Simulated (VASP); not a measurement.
# Li (Fd-3m) in VASP: single point with r2SCAN

Aim: the single point of Li with r2SCAN.

All numbers are computed with VASP 6.6.1; they aren't measurements. Logs are shortened: lines on timing, memory, paths and dates and some standing lists are left out, and cuts for length are marked.

## Step 1: The cell of the first run

Symmetry: Fd-3m, No. 227, cubic system. Conventional cell: a = 5.914 Å, b = 5.914 Å, c = 5.914 Å, α = 90.00°, β = 90.00°, γ = 90.00°. Li (site symmetry -43m) has 4 Li at 2.56 Å within 3.4 Å.

This isn't the form of Li at room conditions, which is bcc.

## Step 2: Single point, r2SCAN

POSCAR

```
Li
1.0
    0.0000000000      2.9572404615      2.9572404615
    2.9572404615      0.0000000000      2.9572404615
    2.9572404615      2.9572404615      0.0000000000
Li
2
Direct
    1.0000000000      1.0000000000      1.0000000000
    0.2500000000      0.2500000000      0.2500000000
```

INCAR.step1

```
PREC = Accurate
ENCUT = 830
ISMEAR = -1
SIGMA = 0.1
LREAL = False
LASPH = True
NELM = 120
NBANDS = 10
GGA = PE
ALGO = Normal
EDIFF = 1E-5
LWAVE = True
LCHARG = False
GGA_COMPAT = False
```

INCAR.step2

```
PREC = Accurate
ENCUT = 830
EDIFF = 1E-6
ISMEAR = -1
SIGMA = 0.1
LREAL = False
LASPH = True
NELM = 120
ALGO = Normal
ISIF = 2
LWAVE = False
LCHARG = False
METAGGA = R2SCAN
LMIXTAU = True
NBANDS = 10
ISTART = 1
GGA_COMPAT = False
```

KPOINTS

```
Automatic mesh
0
Gamma
  6 6 6
```

Potentials or basis: VASP PAW PBE potentials, release 64 (Li_sv).

Started as:

```console
cat potpaw_PBE.64/Li_sv/POTCAR > POTCAR
cp INCAR.step1 INCAR
mpirun -np 1 vasp_std > vasp.out
cp INCAR.step2 INCAR
mpirun -np 1 vasp_std > vasp.out
```

OUTCAR:

```text
PREC = Accurate
   ENCUT = 830
   EDIFF = 1E-6
   ISMEAR = -1
   LREAL = False
   LASPH = True
   NELM = 120
   ISIF = 2
   METAGGA = R2SCAN
   ISTART = 1

 ion  position               nearest neighbor table
   1  0.000  0.000  0.000-   2 2.56   2 2.56   2 2.56   2 2.56
   2  0.250  0.250  0.250-   1 2.56   1 2.56   1 2.56   1 2.56

  LATTYP: Found a face centered cubic cell.
 ALAT       =     5.9144809230

  Lattice vectors:

 A1 = (   0.0000000000,   2.9572404615,   2.9572404615)
 A2 = (   2.9572404615,   0.0000000000,   2.9572404615)
 A3 = (   2.9572404615,   2.9572404615,   0.0000000000)

Analysis of symmetry for initial positions (statically):
=====================================================================
 Subroutine PRICEL returns:
 Original cell was already a primitive cell.

 Routine SETGRP: Setting up the symmetry group for a
 face centered cubic supercell.

 Subroutine GETGRP returns: Found 48 space group operations
 (whereof 24 operations were pure point group operations)
 out of a pool of 48 trial point group operations.

The static configuration has the point symmetry T_d .
 The point group associated with its full space group is O_h .

Analysis of symmetry for dynamics (positions and initial velocities):
=====================================================================
 Subroutine PRICEL returns:
 Original cell was already a primitive cell.

 Routine SETGRP: Setting up the symmetry group for a
 face centered cubic supercell.

 Subroutine GETGRP returns: Found 48 space group operations
 (whereof 24 operations were pure point group operations)
 out of a pool of 48 trial point group operations.

The dynamic configuration has the point symmetry T_d .
 The point group associated with its full space group is O_h .

 Subroutine INISYM returns: Found 48 space group operations
 (whereof 24 operations are pure point group operations),
 and found     1 'primitive' translations

----------------------------------------------------------------------------------------

                                     Primitive cell

  volume of cell :      51.7237

  direct lattice vectors                    reciprocal lattice vectors
     0.000000000  2.957240462  2.957240462    -0.169076545  0.169076545  0.169076545
     2.957240462  0.000000000  2.957240462     0.169076545 -0.169076545  0.169076545
     2.957240462  2.957240462  0.000000000     0.169076545  0.169076545 -0.169076545
[... 79 lines left out ...]
   IBRION =     -1    ionic relax: 0-MD 1-quasi-New 2-CG
   NFREE  =      0    steps in history (QN), initial steepest desc. (CG)
   ISIF   =      2    stress and relaxation
   ISYM   =      2    0-nonsym 1-usesym 2-fastsym
   POTIM  = 0.5000    time-step for ionic-motion
   TEBEG  =    0.0;   TEEND  =   0.0 temperature during run
   PSTRESS=    0.0 pullay stress
   NELECT =       6.0000    total number of electrons
   NUPDOWN=      -1.0000    fix difference up-down
   EMIN   =  10.00;   EMAX   =-10.00  energy-range for DOS
   EFERMI =   0.00;   METHOD = LEGACY
   ISMEAR =    -1;   SIGMA  =   0.10  broadening in eV -4-tet -1-fermi 0-gaus
   EFERMI_NEDOS =   21; number of points for ismear=-14 and -15
   IALGO  =     38    algorithm
   IMIX   =      4    mixing-type and parameters
     AMIX     =   0.40;   BMIX     =  1.00
     AMIX_MAG =   1.60;   BMIX_MAG =  1.00
  volume/ion in A,a.u.               =      25.86       174.52
  Fermi-wavevector in a.u.,A,eV,Ry     =   0.798415  1.508785  8.673255  0.637466
  Thomas-Fermi vector in A             =   1.905321
   LORBIT       =      0    0 simple, 1 ext, 2 COOP (PROOUT), +10 PAW based schemes
   METAGGA = R2SCAN    functional components
   LHFCALC =     F    Hartree Fock is set to
   AEXX    =    0.0000 exact exchange contribution
   IVDW    =     0    specifies the selected vdW correction
   LEPSILON=     F    determine dielectric tensor
   LRPA    =     F    only Hartree local field effects (RPA)
 non-spin polarized calculation
  energy-cutoff  :      830.00
  volume of cell :       51.72
 maximum number of plane-waves:      2824
   NGX = 19   NGY = 19   NGZ = 19

 number of electron       5.9999999 magnetization

 Free energy of the ion-electron system (eV)
  ---------------------------------------------------
  ext. energy  EPLUGINS =         0.00000000
  ---------------------------------------------------
  free energy    TOTEN  =        -3.72130541 eV

  energy without entropy =       -3.69452622  energy(sigma->0) =       -3.70791582

 E-fermi :   0.3430     XC(G=0):  -6.8314

 val. band max:        0.3330838462   @ k =   0.5000   0.5000   0.0000
 cond. band min:       0.4770844754   @ k =   0.5000   0.1667   0.0000
 fundamental gap:      0.1440006292
 Fermi energy:         0.3429691924

 k-point     1 :       0.0000    0.0000    0.0000
  band No.  band energies     occupation
      1     -49.3014      2.00000
      2     -49.2279      2.00000
      3      -3.4129      2.00000
      4       6.4104      0.00000
      5       6.4104      0.00000
      6       6.4104      0.00000
      7       7.4774      0.00000
      8       7.4774      0.00000
      9       7.4774      0.00000
     10      12.4691      0.00000
[... 183 lines left out ...]
 k-point    16 :      -0.3333    0.5000    0.1667
  band No.  band energies     occupation
      1     -49.2643      2.00000
      2     -49.2643      2.00000
      3       0.6444      0.09358
      4       0.6444      0.09358
      5       1.8845      0.00000
      6       1.8845      0.00000
      7       7.8457      0.00000
      8       7.8457      0.00000
      9      12.3717      0.00000
     10      12.3717      0.00000

------------------------ aborting loop because EDIFF is reached ----------------------------------------

  FORCE on cell =-STRESS in cart. coord.  units (eV):
  Direction    XX          YY          ZZ          XY          YZ          ZX
  --------------------------------------------------------------------------------------
  -------------------------------------------------------------------------------------
  Total       -0.0513435     -0.0513435     -0.0513435     -0.0000000     -0.0000000     -0.0000000
  in kB       -1.5903981     -1.5903981     -1.5903981     -0.0000000     -0.0000000     -0.0000000
  external PRESSURE =      -1.5903981 kB  Pullay stress =       0.0000000 kB

 VOLUME and BASIS-vectors are now :
 -----------------------------------------------------------------------------
  energy-cutoff  :      830.00
  volume of cell :       51.72
      direct lattice vectors                 reciprocal lattice vectors
     0.000000000  2.957240462  2.957240462    -0.169076545  0.169076545  0.169076545
     2.957240462  0.000000000  2.957240462     0.169076545 -0.169076545  0.169076545
     2.957240462  2.957240462  0.000000000     0.169076545  0.169076545 -0.169076545

 POSITION                                       TOTAL-FORCE (eV/Angst)
 -----------------------------------------------------------------------------------
      0.00000      0.00000      0.00000        -0.000000     -0.000000     -0.000000
      1.47862      1.47862      1.47862         0.000000      0.000000      0.000000
 -----------------------------------------------------------------------------------
    total drift:                               -0.000000     -0.000000      0.000000

  FREE ENERGIE OF THE ION-ELECTRON SYSTEM (eV)
  ---------------------------------------------------
  free  energy   TOTEN  =        -3.7213054141 eV

  energy  without entropy=       -3.6945262185  energy(sigma->0) =       -3.70791582
```

Wall time 2 min (1 thread of Intel Xeon (Emerald Rapids), shared host); peak memory 0.25 GiB.

Results:

```
Free energy            : -3.7213 eV
Pressure               : -0.2 GPa
Band gap on the k mesh : zero (bands 3 and 4 overlap by 0.70 eV)
```

Caveat: the PAW data sets were made with another functional, which shifts forces and pressure a little.

The gap in the log of VASP goes by the Fermi energy; the results here count the filled bands.